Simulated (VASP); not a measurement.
A run of VASP 6.6.1:

Contents of INCAR:

```
SYSTEM = CsH6
PREC = Accurate
ENCUT = 600
EDIFF = 1E-6
ISMEAR = 0
SIGMA = 0.1
LREAL = .False.
LASPH = .True.
NELM = 80
ALGO = Fast
ISIF = 3
LWAVE = .False.
LCHARG = .False.
GGA = PE
IBRION = 2
NSW = 100
EDIFFG = -0.015
```

Contents of KPOINTS:

```
Automatic mesh
0
Gamma
  6 6 4
  0 0 0
```

The input POSCAR:

```
CsH6
1.0
    5.6306557776      0.0283347530     -0.0026402256
   -2.7907892729      4.7993388964     -0.1058862021
   -0.0031367755     -0.1470727205      6.6607425814
Cs H
1 6
Direct
   -0.0065389444      0.0107092495      0.4967222925
    0.4934215867      0.5024530901      0.0607237022
    0.0035066801      0.5015302061      0.0614906508
    0.5012882951      0.9804017849      0.0535474962
   -0.0059463362      0.4976136913      0.9368187810
    0.5074144957      1.0004230523      0.9471726305
    0.5068542229      0.5068689257      0.9435244466
```

Potentials or basis: VASP PAW PBE potentials, release 64 (Cs_sv, H).

The run is started by

```console
$ cat potpaw_PBE.64/Cs_sv/POTCAR potpaw_PBE.64/H/POTCAR > POTCAR
$ mpirun -np 1 vasp_std > vasp.out
```

Hardware: 1 thread of Oxide Virtual Turin-like Processor, with other jobs on the host.

Problem. Estimate the wall time of this run.

Solution. Run time: 50 min on 1 thread of Oxide Virtual Turin-like Processor, with other jobs on the host, peak memory 0.46 GiB. Counts: scf iterations 138, k points 76, ion steps 25.
